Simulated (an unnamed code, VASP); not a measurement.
GaAs: VASP beside the unnamed code

The input POSCAR:

```
GaAs
1.0
   -0.1050533147      2.8413551846      2.8413551846
    2.8413551846     -0.1050533147      2.8413551846
    2.8413551846      2.8413551846     -0.1050533147
Ga As
1 1
Direct
   -0.0021806234     -0.0021806234     -0.0021806234
    0.2521806234      0.2521806234      0.2521806234
```

INCAR.step1

```
SYSTEM = GaAs
ALGO = Normal
EDIFF = 1E-4
ENCUT = 520
GGA = PE
ISMEAR = -1
LASPH = .True.
LCHARG = .False.
LREAL = .False.
LWAVE = .True.
NBANDS = 16
NELM = 100
PREC = Accurate
SIGMA = 0.02
```

INCAR.step2

```
SYSTEM = GaAs
ALGO = Normal
EDIFF = 1E-7
ENCUT = 520
ISIF = 2
ISMEAR = -1
ISTART = 1
LASPH = .True.
LCHARG = .False.
LMIXTAU = .True.
LREAL = .False.
LWAVE = .False.
METAGGA = R2SCAN
NBANDS = 16
NELM = 100
PREC = Accurate
SIGMA = 0.02
```

File KPOINTS:

```
k-points
0
Gamma
  8 8 8
  0 0 0
```

Input for the unnamed code:

```yaml
crystal:
  lattice:
    - [-0.1050533147, 2.8413551846, 2.8413551846]
    - [2.8413551846, -0.1050533147, 2.8413551846]
    - [2.8413551846, 2.8413551846, -0.1050533147]
  atoms:
    - { symbol: Ga, position: [-0.0021806234, -0.0021806234, -0.0021806234] }
    - { symbol: As, position: [0.2521806234, 0.2521806234, 0.2521806234] }
kpoints:
  mp_grid: { grid: [8, 8, 8] }
  band_path:
    path:
      - [0.0, 0.0, 0.0]
      - [-0.5, -0.5, 0.0]
      - [-0.375, -0.375, 0.25]
      - [-0.375, 0.0, 0.375]
      - [0.0, 0.0, 0.5]
      - [-0.5, -0.25, 0.25]
      - [-0.022135, 0.0, 0.022135]
    npoints: 1
hamiltonian:
  xc: r2scan
scf:
  occupations: { method: fermi_dirac, width: 0.02 }
  n_extra_bands: 4
output:
  forces: true
  stress: true
  eigenvalues: true
  write_density: true
  write_potential: true
  elf: true
  volumetric_format: npy
```

Change from the starting cell: epitaxial_111 strain +4.0%.

Alike in both runs: task single point; functional r2SCAN; k mesh 8 × 8 × 8; occupations fermi-dirac, width 0.02 eV; no spin polarisation.

```csv
,VASP,unnamed code
version,VASP 6.6.1,unnamed code
potentials or method,"VASP PAW PBE potentials, release 64 (Ga_d, As)","plane waves, PAW"
plane-wave cutoff (eV),520,500
valence electrons in the cell,18,28
```

The unnamed code gave:

```
pressure (GPa)                                                : -3.8
traceless stress, the component that is largest in VASP (GPa) : 1.90
rms of the force components (eV/Å)                            : 0.001
```

**Question.** Estimate VASP's values.

**Answer.** Pressure (GPa): -3.7; traceless stress, the component that is largest in VASP (GPa): 1.90; rms of the force components (eV/Å): 0.005.

VASP's potentials were made for PBE, not for r2SCAN. Atom by atom the forces differ by 0.004 eV/Å (rms over components). The functional is the same, so the differences come from potentials, cutoffs and numerics. VASP's potentials hold 18 valence electrons a cell and the unnamed code's 28, so a difference there can come from the potentials and not from the codes.

Time and hardware:

|  | VASP | unnamed code |
| --- | --- | --- |
| wall time | not given | 5.1 s |
| run on | 1 core | 2 threads |
| processor | Intel Xeon Platinum 8375C (Ice Lake) | AMD EPYC 7R13 (Zen 3) |
| launch command | `mpirun -np 1 vasp_std > vasp.out` | `dft run input.yaml --threads 2 --pin off --max-ram 29491MiB --backend cpu --events-out ev --progress --plain --runs-dir out` |

Each run was timed once on a host shared with other jobs, which can slow it. A time includes anything else that the run computed. The unnamed code was a development build. These times show the scale of the cost.
